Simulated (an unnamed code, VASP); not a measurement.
## Two plane-wave programs on MgSn4N

```
Mg Sn N
1.0
     4.57841    0.00000    0.00000
     0.00000    4.57841    0.00000
     0.00000    0.00000    6.94633
Mg Sn N
1 4 1
Direct
  0.00000 0.00000 0.00000
  0.50000 0.00000 0.70980
  0.00000 0.50000 0.29020
  0.50000 0.00000 0.29020
  0.00000 0.50000 0.70980
  0.50000 0.50000 0.50000
```

Change from the starting cell: species swapped into the Na4TeSe type (P4/mmm, No. 123).

Alike in both runs: functional PBE; k mesh 8 × 8 × 6; occupations gaussian, width 0.1 eV; no spin polarisation.

The unnamed code relaxed the structure, and its values are those at the end. VASP's run is a single point on that final structure, the one shown.

|  | VASP | unnamed code |
| --- | --- | --- |
| version | VASP 6.6.1 | unnamed code |
| potentials or method | VASP PAW PBE potentials, release 64 (Mg, Sn_d, N) | scalar-relativistic, plane waves, PAW |
| plane-wave cutoff (eV) | 520 | 420 |
| valence electrons in the cell | 63 | 71 |

VASP gave:

```
gap on the k mesh at the Fermi level (eV) : none
pressure (GPa)                            : -0.1
rms of the force components (eV/Å)        : 0.005
```

Problem. Estimate the unnamed code's values.

Solution. gap on the k mesh at the Fermi level (eV): none; pressure (GPa): 0.0; rms of the force components (eV/Å): 0.000.

A gap of «none» marks a metal or a gap that the smearing closes. VASP's potentials hold 63 valence electrons a cell and the unnamed code's 71, so a difference there can come from the potentials and not from the codes.

Run times:

|  | unnamed code | VASP |
| --- | --- | --- |
| wall time | 6.3 min | not given |
| run on | 1 thread | 1 core |
| processor | Intel Xeon at 2.5 GHz (Skylake/Cascade Lake) | virtual AMD Turin |
| launch command | `dft run input.yaml --threads 1 --pin off --max-ram 2560MiB --backend cpu --events-out ev --progress --plain --runs-dir out` | `mpirun -np 1 vasp_std > vasp.out` |

Each run was timed once on a shared host, so it is rough. The unnamed code's time covers its whole relaxation, of 8 steps. The unnamed code was a development build.
